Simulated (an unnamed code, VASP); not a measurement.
**Au: VASP beside the unnamed code**

```
Au
1.0
    -0.64672    1.77849    1.77849
     1.77849   -0.64672    1.77849
     1.77849    1.77849   -0.64672
Au
1
Cartesian
  0.0000 0.0000 0.0000
```

Alike in both runs: task single point; functional r2SCAN; k mesh 22 × 22 × 22; occupations gaussian, width 0.15 eV; no spin polarisation.

```csv
,VASP,unnamed code
version,VASP 6.6.1,unnamed code
potentials or method,"VASP PAW PBE potentials, release 64 (Au)","scalar-relativistic, plane waves, PAW"
plane-wave cutoff (eV),520,500
valence electrons in the cell,11,19
```

The unnamed code gave:

| Item | Value |
| --- | --- |
| gap on the k mesh at the Fermi level (eV) | none |
| pressure (GPa) | 27.2 |
| traceless stress, the component that is largest in VASP (GPa) | 3.82 |

**Question.** Estimate VASP's values.

**Answer.** gap on the k mesh at the Fermi level (eV): none; pressure (GPa): 27.8; traceless stress, the component that is largest in VASP (GPa): 3.86.

VASP's potentials were made for PBE, not for r2SCAN. A gap of «none» marks a metal or a gap that the smearing closes. VASP's potentials hold 11 valence electrons a cell and the unnamed code's 19, so a difference there can come from the potentials and not from the codes.

Spin-orbit coupling is off throughout.

Time and hardware:

- unnamed code: 18 s of wall time on 1 thread of an Intel Xeon Platinum 8488C (Sapphire Rapids), started by `dft run input.yaml --threads 1 --pin off --max-ram 2560MiB --backend cpu --events-out ev --progress --plain --runs-dir out`.

Each run was timed once on a host shared with other jobs, which can slow it. A time includes anything else that the run computed. The unnamed code was a development build.
